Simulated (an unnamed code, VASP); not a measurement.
## Two plane-wave programs on Ca2MgO3

```
Mg O Ca
1.0
    -1.64931    1.64931    6.88111
     1.64931   -1.64931    6.88111
     1.64931    1.64931   -6.88111
Mg O Ca
1 3 2
Direct
  0.00000 0.00000 0.00000
  0.84325 0.84325 0.00000
  0.15675 0.15675 0.00000
  0.50000 0.50000 0.00000
  0.33762 0.33762 0.00000
  0.66238 0.66238 0.00000
```

Alike in both runs: task single point; functional PBE; k mesh 10 × 10 × 10; occupations fermi-dirac, width 0.02 eV; no spin polarisation.

|  | VASP | unnamed code |
| --- | --- | --- |
| version | VASP 6.6.1 | unnamed code |
| potentials or method | VASP PAW PBE potentials, release 64 (Mg, O, Ca_sv) | plane waves, PAW |
| plane-wave cutoff (eV) | 520 | 420 |
| valence electrons in the cell | 40 | 48 |

|  | VASP | unnamed code | unnamed code less VASP |
| --- | --- | --- | --- |
| gap on the k mesh at the Fermi level (eV) | 3.94 | 3.97 | +0.029 |
| pressure (GPa) | 3.4 | 3.0 | -0.41 |
| rms of the force components (eV/Å) | 0.008 | 0.015 | +0.0068 |

With one functional, cell and mesh, what is left measures potentials, basis and numerics. VASP's potentials hold 40 valence electrons a cell and the unnamed code's 48, so a difference there can come from the potentials and not from the codes.

Run times:

|  | VASP | unnamed code |
| --- | --- | --- |
| wall time | not given | 5.7 s |
| run on | 1 core | 2 threads |
| processor | virtual AMD Turin | AMD EPYC 7R13 (Zen 3) |
| launch command | `mpirun -np 1 vasp_std > vasp.out` | `dft run input.yaml --threads 2 --pin off --max-ram 20275MiB --backend cpu --events-out ev --progress --plain --runs-dir out` |

Each time is that of a single run on a shared host, so it is rough. A run may also have computed things that aren't shown. The unnamed code was a development build. These times show the scale of the cost.
